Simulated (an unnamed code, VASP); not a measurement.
**One calculation of GaP, two programs**

File INCAR:

```
SYSTEM = GaP
  ALGO = Normal
  EDIFF = 1E-8
  ENCUT = 400
  GGA = PS
  GGA_COMPAT = .FALSE.
  ISIF = 2
  ISMEAR = -1
  LASPH = .TRUE.
  LCHARG = .FALSE.
  LEFG = .TRUE.
  LREAL = .FALSE.
  LWAVE = .FALSE.
  NBANDS = 16
  NELM = 120
  PREC = Accurate
  SIGMA = 0.08
```

File KPOINTS:

```
k-points
0
G
  12 12 12
  0 0 0
```

Contents of POSCAR:

```
GaP
1.0
    0.0545050000      2.7525025000      2.7525025000
    2.7525025000      0.0545050000      2.7525025000
    2.7525025000      2.7525025000      0.0545050000
Ga P
1 1
Direct
    0.0000000000      0.0000000000      0.0000000000
    0.7500000000      0.7500000000      0.7500000000
```

Input for the unnamed code:

```yaml
crystal:
  lattice:
    - [0.054505, 2.7525025, 2.7525025]
    - [2.7525025, 0.054505, 2.7525025]
    - [2.7525025, 2.7525025, 0.054505]
  atoms:
    - { symbol: Ga, position: [0.0, 0.0, 0.0] }
    - { symbol: P, position: [0.75, 0.75, 0.75] }
kpoints:
  mp_grid: { grid: [12, 12, 12] }
scf:
  occupations: { method: fermi_dirac, width: 0.08 }
hamiltonian:
  xc: pbesol
  pseudopotentials: { kind: paw }
output:
  forces: true
  stress: true
  eigenvalues: true
  efg: { contact_densities: true }
```

Change from the starting cell: equal xy, yz and zx shear strains of +2 %, PAW files.

Alike in both runs: task electric field gradients; functional PBEsol; k mesh 12 × 12 × 12; occupations fermi-dirac, width 0.08 eV; no spin polarisation.

```csv
,VASP,unnamed code
version,VASP 6.6.1,unnamed code
potentials or method,"VASP PAW PBE potentials, release 64 (Ga_d, P)","PAW with the unnamed code's default frozen-core files, scalar-relativistic"
plane-wave cutoff (eV),400,420
valence electrons in the cell,18,18
```

```csv
,VASP,unnamed code,unnamed code less VASP
rms of the force components (eV/Å),0.129,0.132,+0.0025
size of Vzz on the site where it differs most (V/Å²),7.5,7.3,-0.19
```

VASP's potentials were made for PBE, not for PBEsol. Atom by atom the forces differ by 0.003 eV/Å (rms over components). The functional is the same, so the differences come from potentials, cutoffs and numerics.

Time and hardware:

- unnamed code: 12 s of wall time on 1 thread of an Arm Neoverse V1, started by `dft run input.yaml --threads 1 --pin off --max-ram 3072MiB --backend cpu --events-out ev --progress --plain --runs-dir out`.

Each run was timed once on a host shared with other jobs, which can slow it. A run may also have computed things that aren't shown. The unnamed code was a development build.
